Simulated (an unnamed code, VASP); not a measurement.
Sc4GeSe: VASP beside the unnamed code

```
Sc Ge Se
1.0
    -4.01405    4.01405    2.63630
     4.01405   -4.01405    2.63630
     4.01405    4.01405   -2.63630
Sc Ge Se
4 1 1
Direct
  0.00000 0.31862 0.31862
  0.00000 0.68138 0.68138
  0.31862 0.00000 0.31862
  0.68138 0.00000 0.68138
  0.50000 0.50000 0.00000
  0.00000 0.00000 0.00000
```

Alike in both runs: functional PBE; k mesh 8 × 8 × 8; occupations gaussian, width 0.1 eV; no spin polarisation.

The unnamed code relaxed the structure, and its values are those at the end. VASP's run is a single point on that final structure, the one shown.

|  | VASP | unnamed code |
| --- | --- | --- |
| version | VASP 6.6.1 | unnamed code |
| potentials or method | VASP PAW PBE potentials, release 64 (Sc_sv, Ge_d, Se) | scalar-relativistic, plane waves, PAW |
| plane-wave cutoff (eV) | 520 | 420 |
| valence electrons in the cell | 64 | 74 |

|  | VASP | unnamed code | unnamed code less VASP |
| --- | --- | --- | --- |
| gap on the k mesh at the Fermi level (eV) | none | none | - |
| pressure (GPa) | 0.1 | 0.0 | -0.07 |
| rms of the force components (eV/Å) | 0.007 | 0.004 | -0.0038 |

A gap of «none» marks a metal or a gap that the smearing closes. The functional is the same, so the differences come from potentials, cutoffs and numerics. VASP's potentials hold 64 valence electrons a cell and the unnamed code's 74, so a difference there can come from the potentials and not from the codes.

Cost of the runs:

|  | VASP | unnamed code |
| --- | --- | --- |
| wall time | not given | 6.8 min |
| run on | 1 core | 1 thread |
| processor | Intel Xeon 8259CL | Intel Xeon at 2.5 GHz (Skylake/Cascade Lake) |
| launch command | `mpirun -np 1 vasp_std > vasp.out` | `dft run input.yaml --threads 1 --pin off --max-ram 2560MiB --backend cpu --events-out ev --progress --plain --runs-dir out` |

Each time is that of a single run on a shared host, so it is rough. The unnamed code's time covers its whole relaxation, of 5 steps. The unnamed code was a development build. These times show the scale of the cost.
